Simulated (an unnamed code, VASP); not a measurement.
## Two plane-wave programs on SiRu

The input INCAR:

```
ALGO     = Normal         # electronic algorithm
EDIFF    = 1E-6           # SCF threshold, eV
ENCUT    = 500            # plane-wave cutoff, eV
GGA      = PS             # functional
GGA_COMPAT= False        
ISIF     = 2              # what is computed and relaxed
ISMEAR   = 0              # smearing method
LASPH    = True           # aspherical terms in the spheres
LCHARG   = False          # write CHGCAR
LREAL    = False          # projectors in reciprocal space
LWAVE    = False          # write WAVECAR
NBANDS   = 16             # bands
NELM     = 120            # most SCF steps
PREC     = Accurate       # precision mode
SIGMA    = 0.1            # smearing width, eV
```

Contents of KPOINTS:

```
k-points
0
Gamma
  6 6 6
```

POSCAR

```
SiRu
1.0
    2.9097753886      0.0000000000      0.0000000000
    0.0000000000      2.9097753886      0.0000000000
    0.0000000000      0.0000000000      2.9097753886
Si Ru
1 1
Direct
    0.5000000000      0.5000000000      0.5000000000
    0.0000000000      0.0000000000      0.0000000000
```

Input for the unnamed code:

```yaml
crystal:
  lattice:
    - [2.9097753886, 0.0, 0.0]
    - [0.0, 2.9097753886, 0.0]
    - [0.0, 0.0, 2.9097753886]
  atoms:
    - { symbol: Si, position: [0.5, 0.5, 0.5] }
    - { symbol: Ru, position: [0.0, 0.0, 0.0] }
basis:
  ecutwfc: 420
kpoints:
  mp_grid: { grid: [6, 6, 6] }
hamiltonian:
  xc: pbesol
  pseudopotentials: { kind: paw, paw: { folder: soft_1 } }
scf:
  occupations: { method: gaussian, width: 0.1 }
output:
  forces: true
  stress: true
  eigenvalues: true
```

Alike in both runs: task single point; functional PBEsol; k mesh 6 × 6 × 6; occupations gaussian, width 0.1 eV; no spin polarisation.

|  | VASP | unnamed code |
| --- | --- | --- |
| version | VASP 6.6.1 | unnamed code |
| potentials or method | VASP PAW PBE potentials, release 64 (Si, Ru_pv), cutoff 500 eV | scalar-relativistic, plane waves, PAW |
| valence electrons in the cell | 18 | 20 |

The unnamed code gave:

| Property | Result |
| --- | --- |
| gap on the k mesh at the Fermi level (eV) | none |
| pressure (GPa) | 0.7 |

Q: Which values does VASP return?

A: gap on the k mesh at the Fermi level (eV): none; pressure (GPa): 0.8.

VASP's potentials were made for PBE, not for PBEsol, and the unnamed code warns of the same on its side. A gap of «none» marks a metal or a gap that the smearing closes. VASP's potentials hold 18 valence electrons a cell and the unnamed code's 20, so a difference there can come from the potentials and not from the codes.

Time and hardware:

|  | unnamed code | VASP |
| --- | --- | --- |
| wall time | 0.48 s | not given |
| run on | 2 threads | 1 core |
| processor | Intel Xeon at 2.3 GHz | AMD EPYC 7R13 (Zen 3) |
| launch command | `dft run input.yaml --threads 2 --pin off --max-ram 6144MiB --backend cpu --events-out ev --progress --plain --runs-dir out` | `mpirun -np 1 vasp_std > vasp.out` |

Each time is that of a single run on a host shared with other jobs, which can slow it. A time includes anything else that the run computed. The unnamed code was a development build. These times show the scale of the cost.
